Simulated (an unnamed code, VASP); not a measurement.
## Hf4Br: VASP beside the unnamed code

INCAR

```
SYSTEM = Hf4Br
ALGO     = Normal         ! electronic algorithm
EDIFF    = 1E-6           ! SCF threshold, eV
EDIFFG   = -0.04          ! ionic threshold
ENCUT    = 600            ! plane-wave cutoff, eV
GGA      = PE             ! functional
IBRION   = 2              ! ionic algorithm
ISIF     = 3              ! what is computed and relaxed
ISMEAR   = 0              ! smearing method
LASPH    = .TRUE.         ! aspherical terms in the spheres
LCHARG   = .FALSE.        ! write CHGCAR
LREAL    = .FALSE.        ! projectors in reciprocal space
LWAVE    = .FALSE.        ! write WAVECAR
NELM     = 80             ! most SCF steps
NSW      = 90             ! ionic steps
PREC     = Accurate       ! precision mode
SIGMA    = 0.1            ! smearing width, eV
```

File KPOINTS:

```
k-points
0
G
  3 3 3
  0 0 0
```

File POSCAR:

```
Hf4Br
1.0
    3.4266064200      1.9783521400      3.0735527000
   -3.4266064200      1.9783521400      3.0735527000
    0.0000000000     -3.9567042800      3.0735527000
Hf Br
4 1
Direct
    0.5000000000      0.5000000000      0.5000000000
    0.5000000000      0.5000000000      0.0000000000
    0.0000000000      0.5000000000      0.5000000000
    0.5000000000      0.0000000000      0.5000000000
    0.0000000000      0.0000000000      0.0000000000
```

Input for the unnamed code:

```yaml
crystal:
  lattice:
    - [3.42660642, 1.97835214, 3.0735527]
    - [-3.42660642, 1.97835214, 3.0735527]
    - [0.0, -3.95670428, 3.0735527]
  atoms:
    - { symbol: Hf, position: [0.5, 0.5, 0.5] }
    - { symbol: Hf, position: [0.5, 0.5, 0.0] }
    - { symbol: Hf, position: [0.0, 0.5, 0.5] }
    - { symbol: Hf, position: [0.5, 0.0, 0.5] }
    - { symbol: Br, position: [0.0, 0.0, 0.0] }
basis:
  ecutwfc: 420
kpoints:
  mp_grid: { grid: [3, 3, 3] }
hamiltonian:
  xc: pbe
scf:
  occupations: { method: gaussian, width: 0.1 }
  lower_state_search: "off"
output:
  forces: true
  stress: true
  eigenvalues: true
relax:
  adjacent_minimum: "off"
  f_tol: 0.04
  max_steps: 70
  cell: { stress_tol: 0.4 }
```

Alike in both runs: task relaxation of cell and atoms; functional PBE; k mesh 3 × 3 × 3; occupations gaussian, width 0.1 eV; no spin polarisation.

```csv
,VASP,unnamed code
version,VASP 6.6.1,unnamed code
potentials or method,"VASP PAW PBE potentials, release 64 (Hf_pv, Br)","scalar-relativistic, plane waves, PAW"
plane-wave cutoff (eV),600,420
valence electrons in the cell,47,111
```

|  | VASP | unnamed code | unnamed code less VASP |
| --- | --- | --- | --- |
| gap on the k mesh at the Fermi level, each at its own relaxed structure (eV) | none | none | - |
| relaxed volume (Å³/atom) | 29.42 | 29.50 | +0.088 |
| relaxed length of the cell vector where the two differ most in proportion (Å) | 5.881 | 5.889 | +0.0081 |

A gap of «none» marks a metal or a gap that the smearing closes. VASP's potentials hold 47 valence electrons a cell and the unnamed code's 111, so a difference there can come from the potentials and not from the codes.

The k mesh is coarse, so the values compare programs but aren't converged. Spin-orbit coupling is off throughout. Noted on VASP's run: the volume moved by over 15 %.

Cost of the runs:

|  | VASP | unnamed code |
| --- | --- | --- |
| wall time | not given | 145 s |
| run on | 1 core | 1 thread |
| processor | Intel Xeon 8259CL | Intel Xeon at 2.5 GHz (Skylake/Cascade Lake) |
| launch command | `mpirun -np 1 vasp_std > vasp.out` | `dft run input.yaml --threads 1 --pin off --max-ram 2560MiB --backend cpu --events-out ev --progress --plain --runs-dir out` |

Each run was timed once on a shared host, so it is rough. The unnamed code's time covers its whole relaxation, of 18 steps. The unnamed code was a development build. These times show the scale of the cost.
